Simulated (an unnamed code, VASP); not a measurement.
**One calculation of CsCl, two programs**

```xyz
2
Lattice="0.0000 3.3696 3.5100 3.3696 0.0000 3.5100 3.3696 3.3696 0.0000" Properties=species:S:1:pos:R:3 pbc="T T T"
Cs    0.0000    0.0000    0.0000
Cl    3.3696    3.3696    3.5100
```

Change from the starting cell: strain -0.040 along x and y, +0.000 along z, atoms carried along.

Alike in both runs: task single point; functional PBEsol; k mesh 6 × 6 × 6; occupations gaussian, width 0.05 eV; no spin polarisation.

|  | VASP | unnamed code |
| --- | --- | --- |
| version | VASP 6.6.1 | unnamed code |
| potentials or method | VASP PAW PBE potentials, release 64 (Cs_sv, Cl), cutoff 500 eV | scalar-relativistic, plane waves, PAW |
| valence electrons in the cell | 16 | 16 |

```tsv
	VASP	unnamed code	unnamed code less VASP
gap on the k mesh at the Fermi level (eV)	4.87	4.88	+0.008
least direct gap on the mesh (eV)	4.97	4.99	+0.017
pressure (GPa)	0.6	0.5	-0.03
traceless stress, the component that is largest in VASP (GPa)	-0.88	-0.86	+0.025
```

VASP's potentials were made for PBE, not for PBEsol.

Neither program's run includes spin-orbit coupling.
